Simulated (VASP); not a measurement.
A run of VASP 6.6.1 is set up as follows.

The input INCAR:

```
ALGO     = Normal         # electronic algorithm
EDIFF    = 1E-8           # SCF threshold, eV
ENCUT    = 520            # plane-wave cutoff, eV
GGA      = PS             # functional
ISIF     = 2              # what is computed and relaxed
ISMEAR   = -1             # smearing method
LASPH    = T              # aspherical terms in the spheres
LCHARG   = F              # write CHGCAR
LEFG     = T            
LREAL    = F              # projectors in reciprocal space
LWAVE    = F              # write WAVECAR
NBANDS   = 52             # bands
NELM     = 100            # most SCF steps
PREC     = Accurate       # precision mode
SIGMA    = 0.15           # smearing width, eV
```

KPOINTS

```
k-points
0
Gamma
  6 6 6
```

The input POSCAR:

```
Zr3S
1.0
    5.8593835747      0.0000000000      0.0000000000
   -2.9296917874      5.0743750262      0.0000000000
    0.0000000000      0.0000000000      5.6813995844
Zr S
6 2
Direct
    0.3189635710      0.0000000000      0.0000000000
    0.3189635710      0.3189635710      0.5000000000
    0.0000000000      0.3189635710      0.0000000000
    0.6810364290      0.0000000000      0.5000000000
    0.6810364290      0.6810364290      0.0000000000
    0.0000000000      0.6810364290      0.5000000000
    0.3333333333      0.6666666667      0.2500000000
    0.6666666667      0.3333333333      0.7500000000
```

Potentials or basis: VASP PAW PBE potentials, release 64 (Zr_sv, S).

Run with:

```console
$ cat potpaw_PBE.64/Zr_sv/POTCAR potpaw_PBE.64/S/POTCAR > POTCAR
$ mpirun -np 1 vasp_std > vasp.out
```

(1) What does it give for the band gap on the k mesh?

(2) What does it give for the largest force?

## Answers

(1) zero (bands 42 and 43 overlap by 0.08 eV).

(2) 0.013 eV/Å.

Caveat: without QUAD_EFG the Cq values of the log hold for a quadrupole moment of 1 mb, not for the nuclei; the PAW data sets were made with another functional, which shifts forces and pressure a little.

The VASP run behind this (8 atoms in its input) took 3.3 min on one MPI rank of Intel Xeon Platinum 8488C (Sapphire Rapids). The host was shared with other jobs.
